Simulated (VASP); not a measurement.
# TiO2 (I4_1/amd) in VASP: phonons with r2SCAN

Aim: the phonons of TiO2 with r2SCAN.

Everything below comes from runs of VASP 6.6.1. Logs are shortened: lines on timing, memory, paths and dates and some standing lists are left out, and cuts for length are marked.

## (1) The cell of the first run

The structure is tetragonal, space group I4_1/amd (No. 141). Conventional cell: a = 3.778 Å, b = 3.778 Å, c = 9.584 Å, α = 90.00°, β = 90.00°, γ = 90.00°. Within 2.6 Å of Ti (site symmetry -4m2) lie 6 O at 1.93 to 1.99 Å. Within 2.6 Å of O (site symmetry 2mm) lie 3 Ti at 1.93 to 1.99 Å and 2 O at 2.46 Å.

## (2) Phonons, r2SCAN

INCAR

```
SYSTEM = TiO2
PREC = Accurate
ENCUT = 520
EDIFF = 1E-8
ISMEAR = 0
SIGMA = 0.01
LREAL = .False.
LASPH = .True.
NELM = 80
ALGO = Normal
ISIF = 2
LWAVE = .False.
LCHARG = .False.
METAGGA = R2SCAN
LMIXTAU = .True.
IBRION = 6
NFREE = 2
POTIM = 0.015
NSW = 1
KPAR = 4
```

KPOINTS

```
Automatic mesh
0
Gamma
  6 6 6
  0 0 0
```

POSCAR

```
TiO2
1.0
   -1.8889602364      1.8889602364      4.7917565453
    1.8889602364     -1.8889602364      4.7917565453
    1.8889602364      1.8889602364     -4.7917565453
Ti O
2 4
Direct
    0.0000000000      0.0000000000      0.0000000000
    0.7500000000      0.2500000000      0.5000000000
    0.2072805627      0.2072805627      0.0000000000
    0.9572805627      0.4572805627      0.5000000000
    0.5427194373      0.0427194373      0.5000000000
    0.7927194373      0.7927194373      0.0000000000
```

Potentials or basis: VASP PAW PBE potentials, release 64 (Ti_sv, O).

Run with:

```bash
cat potpaw_PBE.64/Ti_sv/POTCAR potpaw_PBE.64/O/POTCAR > POTCAR
mpirun -np 4 vasp_std > vasp.out
```

OUTCAR:

```text
SYSTEM = TiO2
   PREC = Accurate
   ENCUT = 520
   EDIFF = 1E-8
   ISMEAR = 0
   LREAL = .False.
   LASPH = .True.
   NELM = 80
   ISIF = 2
   METAGGA = R2SCAN
   IBRION = 6
   NFREE = 2
   POTIM = 0.015
   NSW = 1

 ion  position               nearest neighbor table
   1  0.000  0.000  0.000-   5 1.93   4 1.93   5 1.93   4 1.93   3 1.99   6 1.99
   2  0.750  0.250  0.500-   6 1.93   3 1.93   6 1.93   3 1.93   4 1.99   5 1.99
   3  0.207  0.207  0.000-   2 1.93   2 1.93   1 1.99
   4  0.957  0.457  0.500-   1 1.93   1 1.93   2 1.99
   5  0.543  0.043  0.500-   1 1.93   1 1.93   2 1.99
   6  0.793  0.793  0.000-   2 1.93   2 1.93   1 1.99

  LATTYP: Found a body centered tetragonal cell.
 ALAT       =     3.7779204728
 C/A-ratio  =     2.5367164713

  Lattice vectors:

 A1 = (  -1.8889602364,   1.8889602364,   4.7917565453)
 A2 = (   1.8889602364,  -1.8889602364,   4.7917565453)
 A3 = (   1.8889602364,   1.8889602364,  -4.7917565453)

Analysis of symmetry for initial positions (statically):
=====================================================================
 Subroutine PRICEL returns:
 Original cell was already a primitive cell.

 Routine SETGRP: Setting up the symmetry group for a
 body centered tetragonal supercell.

 Subroutine GETGRP returns: Found 16 space group operations
 (whereof  8 operations were pure point group operations)
 out of a pool of 16 trial point group operations.

The static configuration has the point symmetry D_2d.
 The point group associated with its full space group is D_4h.

Analysis of symmetry for dynamics (positions and initial velocities):
=====================================================================
 Subroutine PRICEL returns:
 Original cell was already a primitive cell.

 Routine SETGRP: Setting up the symmetry group for a
 body centered tetragonal supercell.

 Subroutine GETGRP returns: Found 16 space group operations
 (whereof  8 operations were pure point group operations)
 out of a pool of 16 trial point group operations.

The dynamic configuration has the point symmetry D_2d.
 The point group associated with its full space group is D_4h.

 Subroutine INISYM returns: Found 16 space group operations
 (whereof  8 operations are pure point group operations),
 and found     1 'primitive' translations

----------------------------------------------------------------------------------------

                                     Primitive cell

  volume of cell :      68.3912

  direct lattice vectors                    reciprocal lattice vectors
    -1.888960236  1.888960236  4.791756545     0.000000000  0.264695884  0.104345869
     1.888960236 -1.888960236  4.791756545     0.264695884  0.000000000  0.104345869
     1.888960236  1.888960236 -4.791756545     0.264695884  0.264695884  0.000000000

  length of vectors
     5.486098098  5.486098098  5.486098098     0.284520599  0.284520599  0.374336509

  position of ions in fractional coordinates (direct lattice)
     0.000000000  0.000000000  0.000000000
     0.750000000  0.250000000  0.500000000
     0.207280563  0.207280563  0.000000000
     0.957280563  0.457280563  0.500000000
     0.542719437  0.042719437  0.500000000
     0.792719437  0.792719437  0.000000000

  ion indices of the primitive-cell ions
   primitive index   ion index
                 1           1
                 2           2
                 3           3
                 4           4
                 5           5
                 6           6

----------------------------------------------------------------------------------------

 KPOINTS: Automatic mesh

Automatic generation of k-mesh.
 Grid dimensions read from file:
 generate k-points for:    6    6    6

 Generating k-lattice:

  Cartesian coordinates                     Fractional coordinates (reciprocal lattice)
     0.000000000  0.044115981  0.017390978     0.166666667  0.000000000 -0.000000000
     0.044115981  0.000000000  0.017390978     0.000000000  0.166666667 -0.000000000
     0.044115981  0.044115981  0.000000000     0.000000000  0.000000000  0.166666667

  Length of vectors
     0.047420100  0.047420100  0.062389418
[... 44 lines left out ...]
 SYSTEM =  TiO2
   PREC   = accura    normal or accurate (medium, high low for compatibility)
   ISTART =      0    job   : 0-new  1-cont  2-samecut
   ICHARG =      2    charge: 1-file 2-atom 10-const
   ISPIN  =      1    spin polarized calculation?
   LNONCOLLINEAR =      F non collinear calculations
   LSORBIT =      F    spin-orbit coupling
   LASPH  =      T    aspherical Exc in radial PAW
   ENCUT  =  520.0 eV  38.22 Ry    6.18 a.u.  10.20 10.20 10.20*2*pi/ulx,y,z
   NELM   =     80;   NELMIN=  2; NELMDL= -5     # of ELM steps
   EDIFF  = 0.1E-07   stopping-criterion for ELM
   LREAL  =      F    real-space projection
   EDIFFG = 0.1E-06   stopping-criterion for IOM
   NSW    =    109    number of steps for IOM
   IBRION =      6    ionic relax: 0-MD 1-quasi-New 2-CG
   NFREE  =      2    steps in history (QN), initial steepest desc. (CG)
   ISIF   =      2    stress and relaxation
   ISYM   =      2    0-nonsym 1-usesym 2-fastsym
   POTIM  = 0.0150    time-step for ionic-motion
   TEBEG  =    0.0;   TEEND  =   0.0 temperature during run
   PSTRESS=    0.0 pullay stress
   NELECT =      48.0000    total number of electrons
   NUPDOWN=      -1.0000    fix difference up-down
   EMIN   =  10.00;   EMAX   =-10.00  energy-range for DOS
   EFERMI =   0.00;   METHOD = LEGACY
   ISMEAR =     0;   SIGMA  =   0.01  broadening in eV -4-tet -1-fermi 0-gaus
   EFERMI_NEDOS =   21; number of points for ismear=-14 and -15
   IALGO  =     38    algorithm
   IMIX   =      4    mixing-type and parameters
     AMIX     =   0.40;   BMIX     =  1.00
     AMIX_MAG =   1.60;   BMIX_MAG =  1.00
  volume/ion in A,a.u.               =      11.40        76.92
  Fermi-wavevector in a.u.,A,eV,Ry     =   1.454862  2.749290 28.798408  2.116623
  Thomas-Fermi vector in A             =   2.571963
   LORBIT       =      0    0 simple, 1 ext, 2 COOP (PROOUT), +10 PAW based schemes
   METAGGA = R2SCAN    functional components
   LHFCALC =     F    Hartree Fock is set to
   AEXX    =    0.0000 exact exchange contribution
   IVDW    =     0    specifies the selected vdW correction
   LEPSILON=     F    determine dielectric tensor
   LRPA    =     F    only Hartree local field effects (RPA)
 finite differences with symmetry
 non-spin polarized calculation
 Gauss-broadening in eV      SIGMA  =   0.01
  energy-cutoff  :      520.00
  volume of cell :       68.39
 maximum number of plane-waves:      1858
 NGX is ok and might be reduce to    42

--------------------------------------- Ionic step        1  -------------------------------------------

 number of electron      47.9999993 magnetization

 Free energy of the ion-electron system (eV)
  ---------------------------------------------------
  ext. energy  EPLUGINS =         0.00000000
  ---------------------------------------------------
  free energy    TOTEN  =       -69.85819417 eV

  energy without entropy =      -69.85819417  energy(sigma->0) =      -69.85819417

------------------------ aborting loop because EDIFF is reached ----------------------------------------

  FORCE on cell =-STRESS in cart. coord.  units (eV):
  Direction    XX          YY          ZZ          XY          YZ          ZX
  --------------------------------------------------------------------------------------
  -------------------------------------------------------------------------------------
  Total        0.5464412      0.5464412      0.4622978      0.0000000      0.0000000      0.0000000
  in kB       12.8012866     12.8012866     10.8300882      0.0000000      0.0000000      0.0000000
  external PRESSURE =      12.1442204 kB  Pullay stress =       0.0000000 kB
[... 101 lines left out ...]
  FREE ENERGIE OF THE ION-ELECTRON SYSTEM (eV)
  ---------------------------------------------------
  free  energy   TOTEN  =       -69.8576245636 eV

  energy  without entropy=      -69.8576245636  energy(sigma->0) =      -69.85762456

[... ionic steps 4 to 8 ...]

--------------------------------------- Ionic step        9  -------------------------------------------

 number of electron      47.9999995 magnetization

------------------------ aborting loop because EDIFF is reached ----------------------------------------
[... 75 lines left out ...]
--------------------------------------- Ionic step       11  -------------------------------------------

 number of electron      47.9999996 magnetization

 Free energy of the ion-electron system (eV)
  ---------------------------------------------------
  ext. energy  EPLUGINS =         0.00000000
  ---------------------------------------------------
  free energy    TOTEN  =       -69.85626010 eV

  energy without entropy =      -69.85626010  energy(sigma->0) =      -69.85626010

 E-fermi :   3.0960     XC(G=0): -11.4432

 val. band max:        2.9687036479   @ k =   0.5000   0.5000   0.0000
 cond. band min:       5.5717199022   @ k =   0.0000   0.0000   0.0000
 fundamental gap:      2.6030162543
 Fermi energy:         3.0959521282

 k-point     1 :       0.0000    0.0000    0.0000
  band No.  band energies     occupation
      1     -55.5690      2.00000
      2     -55.4994      2.00000
      3     -30.9846      2.00000
      4     -30.7375      2.00000
      5     -30.7372      2.00000
      6     -30.6595      2.00000
[... 733 lines left out ...]
     27       6.9327      0.00000
     28       7.0833      0.00000

 [... further k-points ...]

------------------------ aborting loop because EDIFF is reached ----------------------------------------

  FORCE on cell =-STRESS in cart. coord.  units (eV):
  Direction    XX          YY          ZZ          XY          YZ          ZX
  --------------------------------------------------------------------------------------
  -------------------------------------------------------------------------------------
  Total        0.5397192      0.5401432      0.7543801      0.0000000      0.0000000      0.0000000
  in kB       12.6438125     12.6537466     17.6726007      0.0000000      0.0000000      0.0000000
  external PRESSURE =      14.3233866 kB  Pullay stress =       0.0000000 kB
[... 21 lines left out ...]
  FREE ENERGIE OF THE ION-ELECTRON SYSTEM (eV)
  ---------------------------------------------------
  free  energy   TOTEN  =       -69.8562600964 eV

  energy  without entropy=      -69.8562600964  energy(sigma->0) =      -69.85626010

 INTERNAL STRAIN TENSORS FROM DISPLACED ATOMS
 ============================================

 INTERNAL STRAIN TENSOR FOR ION    1 for displacements in x,y,z  (eV/Angst):
          X           Y           Z          XY          YZ          ZX
  --------------------------------------------------------------------------------
  x     0.00000     0.00000     0.00000     0.00000     0.00000    -4.06794
  y     0.00000     0.00000     0.00000     0.00000     4.06655     0.00000
  z   -25.93910    25.93910     0.00000     0.00000     0.00000     0.00000

 INTERNAL STRAIN TENSOR FOR ION    6 for displacements in x,y,z  (eV/Angst):
          X           Y           Z          XY          YZ          ZX
  --------------------------------------------------------------------------------
  x     0.00000     0.00000     0.00000     0.00000     0.00000     8.39880
  y     0.00000     0.00000     0.00000     0.00000    -1.61441     0.00000
  z    -0.60354    -0.47935    18.83975     0.00000     0.00000     0.00000

 Eigenvectors and eigenvalues of the dynamical matrix
 ----------------------------------------------------

   1 f  =   19.378906 THz   121.761260 2PiTHz  646.410737 cm-1    80.144681 meV
             X         Y         Z           dx          dy          dz
      0.000000  0.000000  0.000000    -0.048664   -0.010660   -0.000000
      0.000000  1.888960  2.395878     0.048664    0.010660   -0.000000
      0.000000  0.000000  1.986476     0.088821   -0.149665    0.000000
      0.000000  1.888960  4.382354     0.683265   -0.019456   -0.000000
      0.000000  1.888960  0.409402    -0.088821    0.149665    0.000000
      0.000000  0.000000  7.597037    -0.683265    0.019456   -0.000000
[... 145 lines left out ...]
  18 f/i=    0.152984 THz     0.961228 2PiTHz    5.103002 cm-1     0.632691 meV
             X         Y         Z           dx          dy          dz
      0.000000  0.000000  0.000000    -0.000000   -0.000000    0.540857
      0.000000  1.888960  2.395878    -0.000000   -0.000000    0.540857
      0.000000  0.000000  1.986476    -0.000000   -0.000000    0.322082
      0.000000  1.888960  4.382354    -0.000000   -0.000000    0.322082
      0.000000  1.888960  0.409402    -0.000000   -0.000000    0.322082
      0.000000  0.000000  7.597037    -0.000000   -0.000000    0.322082

 ELASTIC MODULI CONTR FROM IONIC RELAXATION (kBar)
 Direction    XX          YY          ZZ          XY          YZ          ZX
 --------------------------------------------------------------------------------
 XX       -1127.5164   1124.1534     58.5088      0.0000     -0.0000     -0.0000
 YY        1124.1534  -1127.5164     58.5088      0.0000      0.0000      0.0000
 ZZ          58.5088     58.5088  -2035.8481      0.0000      0.0000     -0.0000
 XY           0.0000      0.0000      0.0000      0.0000      0.0000      0.0000
 YZ          -0.0000      0.0000      0.0000      0.0000   -576.4253     -0.0000
 ZX          -0.0000      0.0000     -0.0000      0.0000     -0.0000   -576.4958
 --------------------------------------------------------------------------------
```

Wall time 31 min (4 MPI ranks of Oxide Virtual Turin-like, shared host); peak memory 0.46 GiB.

What came out:

```
Highest phonon frequency at Γ, LO-TO splitting left out : 646 cm⁻¹
```

Phonon frequencies in cm⁻¹ (negative: imaginary):
| q point | frequencies |
| --- | --- |
| (0.000, 0.000, 0.000) | -5 0 0 157 157 183 183 258 258 350 398 443 443 512 527 551 646 646 |

Caveat: the cell stands under pressure or tension, which shifts response properties; the PAW data sets were made with another functional, which shifts forces and pressure a little.
